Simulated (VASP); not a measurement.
# GaSi62 (a cell with a defect) in VASP: a series of runs, part 2 of 2

VASP 6.6.1. Earlier steps stand in the parts before.

### Step 3. Single point, PBE

Input file INCAR:

```
SYSTEM = GaSi62
PREC = Accurate
ENCUT = 400
EDIFF = 1E-6
ISMEAR = -1
SIGMA = 0.05
LREAL = Auto
LASPH = .TRUE.
NELM = 120
ALGO = Normal
ISIF = 2
LWAVE = .FALSE.
LCHARG = .FALSE.
GGA = PE
NBANDS = 168
NELECT = 260.0
ISYM = 0
GGA_COMPAT = .FALSE.
```

Input file KPOINTS:

```
Automatic mesh
0
Gamma
  1 1 1
  0.25 0.25 0.25
```

Input file POSCAR:

```
GaSi62
1.0
   10.8655790000      0.0000000000      0.0000000000
    0.0000000000     10.8655790000      0.0000000000
    0.0000000000      0.0000000000     10.8655790000
Si Ga
62 1
Direct
    0.0003200000      0.0004000000      0.0003200000
    0.9983800000      0.9984600000      0.4998100000
    0.9983800000      0.4998800000      0.9983800000
    0.0007300000      0.4996400000      0.4995700000
    0.4998100000      0.9984600000      0.9983800000
    0.4995700000      0.0008100000      0.4995700000
    0.4995700000      0.4996400000      0.0007300000
    0.1251700000      0.1252500000      0.1251700000
    0.1242100000      0.1242800000      0.6238100000
    0.1242100000      0.6238900000      0.1242100000
    0.1246800000      0.6250300000      0.6249500000
    0.6238100000      0.1242800000      0.1242100000
    0.6249500000      0.1247600000      0.6249500000
    0.6249500000      0.6250300000      0.1246800000
    0.2503400000      0.2504200000      0.0009000000
    0.2501200000      0.2502000000      0.5011800000
    0.2510200000      0.7513400000      0.9991100000
    0.2476100000      0.7514000000      0.4996200000
    0.7512700000      0.2511000000      0.9991100000
    0.7513300000      0.2476900000      0.4996200000
    0.7497900000      0.7498600000      0.0001300000
    0.7466700000      0.7467400000      0.5054100000
    0.3752200000      0.3753000000      0.1264500000
    0.3731700000      0.3732500000      0.6325800000
    0.3752200000      0.8763100000      0.1242200000
    0.3774600000      0.8722000000      0.6229600000
    0.8762300000      0.3752900000      0.1242200000
    0.8721200000      0.3775400000      0.6229600000
    0.8747400000      0.8748200000      0.1248900000
    0.8730400000      0.8731200000      0.6259400000
    0.2503400000      0.0009700000      0.2503400000
    0.2510200000      0.9991900000      0.7512700000
    0.2501200000      0.5012600000      0.2501200000
    0.2476100000      0.4997000000      0.7513300000
    0.7512700000      0.9991800000      0.2510200000
    0.7497900000      0.0002000000      0.7497900000
    0.7513300000      0.4997000000      0.2476100000
    0.7466700000      0.5054900000      0.7466600000
    0.3752200000      0.1265300000      0.3752200000
    0.3752200000      0.1243000000      0.8762300000
    0.3731700000      0.6326500000      0.3731700000
    0.3774600000      0.6230400000      0.8721200000
    0.8762300000      0.1243000000      0.3752200000
    0.8747400000      0.1249600000      0.8747400000
    0.8721300000      0.6230400000      0.3774600000
    0.8730400000      0.6260200000      0.8730400000
    0.0009000000      0.2504200000      0.2503400000
    0.9991100000      0.2511000000      0.7512700000
    0.9991100000      0.7513400000      0.2510200000
    0.0001300000      0.7498600000      0.7497900000
    0.5011900000      0.2502000000      0.2501200000
    0.4996200000      0.2476900000      0.7513300000
    0.4996200000      0.7514000000      0.2476100000
    0.5054100000      0.7467400000      0.7466700000
    0.1264500000      0.3753000000      0.3752200000
    0.1242200000      0.3752900000      0.8762300000
    0.1242200000      0.8763100000      0.3752100000
    0.1248900000      0.8748200000      0.8747400000
    0.6325800000      0.3732500000      0.3731700000
    0.6229600000      0.3775400000      0.8721200000
    0.6229600000      0.8722000000      0.3774600000
    0.6259400000      0.8731200000      0.8730400000
    0.4856700000      0.4857500000      0.4856700000
```

Potentials or basis: VASP PAW PBE potentials, release 64 (Si, Ga_d).

Run with:

```sh
$ cat potpaw_PBE.64/Si/POTCAR potpaw_PBE.64/Ga_d/POTCAR > POTCAR
$ mpirun -np 1 vasp_std > vasp.out
```

OUTCAR:

```text
SYSTEM = GaSi62
   PREC = Accurate
   ENCUT = 400
   EDIFF = 1E-6
   ISMEAR = -1
   LREAL = Auto
   LASPH = .TRUE.
   NELM = 120
   ISIF = 2
   GGA = PE
   NELECT = 260.0
   ISYM = 0

 ion  position               nearest neighbor table
   1  0.000  0.000  0.000-   8 2.35  44 2.36  29 2.36  58 2.36
   2  0.998  0.998  0.500-  43 2.34  57 2.34   9 2.36  30 2.36
[... 901 lines left out ...]
  -------------------------------------------------------------------------------------
  Total        2.4833013      2.4814107      2.4827856     -0.0238442     -0.0230576     -0.0336559
  in kB        3.1015685      3.0992072      3.1009244     -0.0297806     -0.0287983     -0.0420353
  external PRESSURE =       3.1005667 kB  Pullay stress =       0.0000000 kB

 VOLUME and BASIS-vectors are now :
 -----------------------------------------------------------------------------
  energy-cutoff  :      400.00
  volume of cell :     1282.80
      direct lattice vectors                 reciprocal lattice vectors
    10.865579000  0.000000000  0.000000000     0.092033752  0.000000000  0.000000000
     0.000000000 10.865579000  0.000000000     0.000000000  0.092033752  0.000000000
     0.000000000  0.000000000 10.865579000     0.000000000  0.000000000  0.092033752

 POSITION                                       TOTAL-FORCE (eV/Angst)
 -----------------------------------------------------------------------------------
      0.00348      0.00435      0.00348        -0.010575     -0.010786     -0.010573
     10.84798     10.84885      5.43073         0.039713      0.038976     -0.051282
     10.84798      5.43149     10.84798         0.039783     -0.050484      0.039783
      0.00793      5.42888      5.42812        -0.015368      0.015163      0.014454
      5.43073     10.84885     10.84798        -0.050991      0.039243      0.039441
      5.42812      0.00880      5.42812         0.014101     -0.016202      0.014133
[... 55 lines left out ...]
      6.80120      9.48695      9.48609         0.083255     -0.042989     -0.041257
      5.27709      5.27795      5.27709         0.148831      0.148213      0.148854
 -----------------------------------------------------------------------------------
    total drift:                                0.000214     -0.002611      0.000205

  FREE ENERGIE OF THE ION-ELECTRON SYSTEM (eV)
  ---------------------------------------------------
  free  energy   TOTEN  =      -341.4031990302 eV

  energy  without entropy=     -341.3588623941  energy(sigma->0) =     -341.38103071
```

Run time: 12 min. Hardware: 1 thread of Intel Xeon Platinum 8375C at 2.90GHz (Ice Lake), shared host; peak memory 0.92 GiB.

What came out:

* Free energy: -341.4032 eV
* Largest force: 0.257 eV/Å

Forces on the atoms (eV/Å):
```
Si  -0.011 -0.011 -0.011
Si   0.040  0.039 -0.051
Si   0.040 -0.050  0.040
Si  -0.015  0.015  0.014
Si  -0.051  0.039  0.039
Si   0.014 -0.016  0.014
Si   0.014  0.015 -0.016
Si  -0.004 -0.005 -0.004
Si  -0.051 -0.051  0.172
Si  -0.052  0.171 -0.052
Si  -0.006 -0.032 -0.031
Si   0.173 -0.051 -0.051
Si  -0.030 -0.006 -0.030
Si  -0.031 -0.032 -0.006
Si   0.002  0.001  0.003
Si   0.050  0.050 -0.026
Si   0.025 -0.109 -0.006
Si   0.027  0.020  0.056
Si  -0.110  0.023 -0.007
Si   0.018  0.028  0.057
Si   0.023  0.024  0.025
Si  -0.054 -0.054  0.003
Si  -0.006 -0.007 -0.038
Si  -0.137 -0.136  0.052
Si  -0.028 -0.009 -0.008
Si  -0.024  0.034  0.044
Si  -0.008 -0.027 -0.008
Si   0.035 -0.024  0.043
Si   0.009  0.008 -0.011
Si  -0.041 -0.043  0.083
Si   0.002  0.005  0.001
Si   0.025 -0.007 -0.110
Si   0.050 -0.026  0.050
Si   0.027  0.057  0.018
Si  -0.110 -0.006  0.025
Si   0.022  0.027  0.022
Si   0.019  0.057  0.028
Si  -0.055  0.003 -0.054
Si  -0.006 -0.038 -0.007
Si  -0.028 -0.008 -0.008
Si  -0.137  0.053 -0.137
Si  -0.023  0.043  0.035
Si  -0.008 -0.008 -0.029
Si   0.008 -0.009  0.008
Si   0.034  0.043 -0.024
Si  -0.042  0.083 -0.042
Si   0.003  0.001  0.002
Si  -0.007  0.023 -0.110
Si  -0.006 -0.109  0.024
Si   0.025  0.024  0.023
Si  -0.027  0.050  0.050
Si   0.057  0.028  0.018
Si   0.057  0.020  0.028
Si   0.003 -0.053 -0.055
Si  -0.038 -0.007 -0.007
Si  -0.008 -0.027 -0.008
Si  -0.008 -0.009 -0.027
Si  -0.010  0.008  0.008
Si   0.053 -0.136 -0.136
Si   0.044 -0.024  0.035
Si   0.043  0.034 -0.023
Si   0.083 -0.043 -0.041
Ga   0.149  0.148  0.149
```

Caveat: the cell carries a net charge on a neutralising background, which shifts energy and pressure; the cell is charged against a uniform background, so pressure and absolute levels hang on convention.
